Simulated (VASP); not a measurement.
InP, a slab with vacuum:

```
In P
1.0
     4.19552    0.00000    0.00000
    -2.09776    3.63342    0.00000
     0.00000    0.00000   24.60000
In P
1 1
Direct
  0.33333 0.66667 0.32492
  0.66667 0.33333 0.34175
```

Base run:

- Program: VASP 6.6.1
- Functional: r2SCAN
- Potentials or basis: VASP PAW PBE potentials, release 64 (In_d, P)
- Cutoff: 440 eV
- k mesh: 6 × 6 × 1
- Occupations: gaussian, width 0.01 eV
- Spin: no spin polarisation

Its results: band gap on the k mesh 1.46 eV (least direct gap 1.73 eV); largest force 0.009 eV/Å.

Task: The run is repeated on the same cell with these changes: functional from r2SCAN to PBE; cutoff from 440 eV to 400 eV; further incar settings from ALGO = Normal; EDIFF = 1e-06; NBANDS = 16 to ALGO = Normal; EDIFF = 1e-06; NBANDS = 16; NELMDL = -8. What comes out?

Result: Band gap on the k mesh 1.03 eV (least direct gap 1.30 eV); largest force 0.133 eV/Å.

Caveats: spin-orbit coupling is left out, which moves the levels of the heavy elements; the PAW data sets were made with another functional, which shifts forces and pressure a little (at least some runs).

A k mesh can miss the band edges.

Wall time of the runs with 2 atoms in the input: PBE single point, 26 s; r2SCAN single point, 2.1 min. They ran on one MPI rank of Intel Xeon 6975P-C (Granite Rapids). Launch command: `mpirun -np 1 vasp_std > vasp.out`. Each time covers all that its run computed. The hosts were shared, so the times are rough.
